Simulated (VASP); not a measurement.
Runs of VASP 6.6.1 on NaWO3. It takes space group Pm-3m (No. 221, cubic). The conventional cell has a = 3.850 Å, b = 3.850 Å, c = 3.850 Å, α = 90.00°, β = 90.00°, γ = 90.00°. Na (site symmetry m-3m) has 12 O at 2.72 Å and 8 W at 3.33 Å within 3.6 Å. Within 2.6 Å of W (site symmetry m-3m) lie 6 O at 1.92 Å. Within 2.6 Å of O (site symmetry 4/mmm) lie 2 W at 1.92 Å. 

```csv
fixed moment (μB),pressure (GPa),moment (μB)
0.5,2.7,0.50
0.75,3.2,0.75
-,2.5,(b)
1.1,(a),1.10
```

Alike in all rows: task single point; level LDA+U; potentials or basis VASP PAW LDA potentials, release 64 (Na_pv, W_sv, O); spin collinear; W d U = 1.0 eV; cell as given; k mesh 5 × 5 × 5; cutoff (eV) 600; smearing gaussian 0.05 eV.

Fill in the values left out.

(a) 4.8; (b) 0.19.

Caveats: the total moment is fixed, so each spin has its own Fermi level and the state may be an excited one (at least some runs); the cell stands under pressure (at least some runs).

Timing: 4 timed runs behind this (LDA+U single point; inputs of 5 atoms) took 23 to 57 s of wall time each, on one MPI rank of Intel Xeon (Emerald Rapids) or Intel Xeon 8481C. Launch command: `mpirun -np 1 vasp_std > vasp.out`. The hosts were shared with other jobs.
